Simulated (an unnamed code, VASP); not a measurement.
**One calculation of Fe2PbO, two programs**

INCAR

```
SYSTEM = Fe2PbO
PREC = Accurate
ENCUT = 600
EDIFF = 1E-6
ISMEAR = 0
SIGMA = 0.2
LREAL = .False.
LASPH = .True.
NELM = 150
ALGO = Normal
ISIF = 3
LWAVE = .False.
LCHARG = .False.
ISPIN = 2
MAGMOM = 4 4 0 0
LORBIT = 11
LMAXMIX = 4
GGA = PE
IBRION = 2
NSW = 36
EDIFFG = -0.08
```

The input KPOINTS:

```
regular mesh
0
Gamma
  5 5 4
  0 0 0
```

POSCAR

```
Fe2PbO
1.0
    3.8028970900      0.0000000000      0.0000000000
    0.0000000000      3.8028970900      0.0000000000
    0.0000000000      0.0000000000      5.3203602700
Fe Pb O
2 1 1
Direct
    0.0000000000      0.5000000000      0.2224034200
    0.5000000000      0.0000000000      0.7775965800
    0.5000000000      0.5000000000      0.5000000000
    0.0000000000      0.0000000000      0.0000000000
```

Input for the unnamed code:

```yaml
crystal:
  lattice:
    - [3.80289709, 0.0, 0.0]
    - [0.0, 3.80289709, 0.0]
    - [0.0, 0.0, 5.32036027]
  atoms:
    - { symbol: Fe, position: [0.0, 0.5, 0.22240342], spin: 4.0 }
    - { symbol: Fe, position: [0.5, 0.0, 0.77759658], spin: 4.0 }
    - { symbol: Pb, position: [0.5, 0.5, 0.5] }
    - { symbol: O, position: [0.0, 0.0, 0.0] }
basis:
  ecutwfc: 420
kpoints:
  mp_grid: { grid: [5, 5, 4] }
hamiltonian:
  xc: pbe
scf:
  occupations: { method: gaussian, width: 0.2 }
  lower_state_search: "off"
output:
  forces: true
  stress: true
  eigenvalues: true
  populations: true
magnetization:
  spin_polarized: true
relax:
  adjacent_minimum: "off"
  f_tol: 0.08
  max_steps: 16
  cell: { stress_tol: 0.8 }
```

Change from the starting cell: species swapped into the ZnSnSb2 type (P-4m2, No. 115).

Alike in both runs: task relaxation of cell and atoms; functional PBE; k mesh 5 × 5 × 4; occupations gaussian, width 0.2 eV; collinear spin.

|  | VASP | unnamed code |
| --- | --- | --- |
| version | VASP 6.6.1 | unnamed code |
| potentials or method | VASP PAW PBE potentials, release 64 (Fe, Pb_d, O) | scalar-relativistic, plane waves, PAW |
| plane-wave cutoff (eV) | 600 | 420 |
| valence electrons in the cell | 36 | 52 |

VASP gave:

```
gap on the k mesh at the Fermi level, each at its own relaxed structure (eV)  : none
net moment per atom (μB)                                                      : 1.21
size of the moment on the site where the two differ most (μB)                 : 2.40
relaxed volume (Å³/atom)                                                      : 16.05
relaxed length of the cell vector where the two differ most in proportion (Å) : 4.518
```

**Question.** Which values does the unnamed code return?

**Answer.** gap on the k mesh at the Fermi level, each at its own relaxed structure (eV): none; net moment per atom (μB): 1.20; size of the moment on the site where the two differ most (μB): 2.16; relaxed volume (Å³/atom): 15.99; relaxed length of the cell vector where the two differ most in proportion (Å): 4.538.

Site moments also hang on the region over which each program counts them. A gap of «none» marks a metal or a gap that the smearing closes. VASP's potentials hold 36 valence electrons a cell and the unnamed code's 52, so a difference there can come from the potentials and not from the codes.

Spin-orbit coupling is off throughout. Noted on VASP's run: the volume moved by over 15 %.

Time and hardware:

|  | unnamed code | VASP |
| --- | --- | --- |
| wall time | 64 s | not given |
| run on | 1 thread | 1 core |
| processor | AMD EPYC 9R45 (Zen 5) | Intel Xeon 6975P-C (Granite Rapids) |
| launch command | `dft run input.yaml --threads 1 --pin off --max-ram 2560MiB --backend cpu --events-out ev --progress --plain --runs-dir out` | `mpirun -np 1 vasp_std > vasp.out` |

Each run was timed once on a shared host, so it is rough. The unnamed code's time covers its whole relaxation, of 11 steps. The unnamed code was a development build. These times show the scale of the cost.
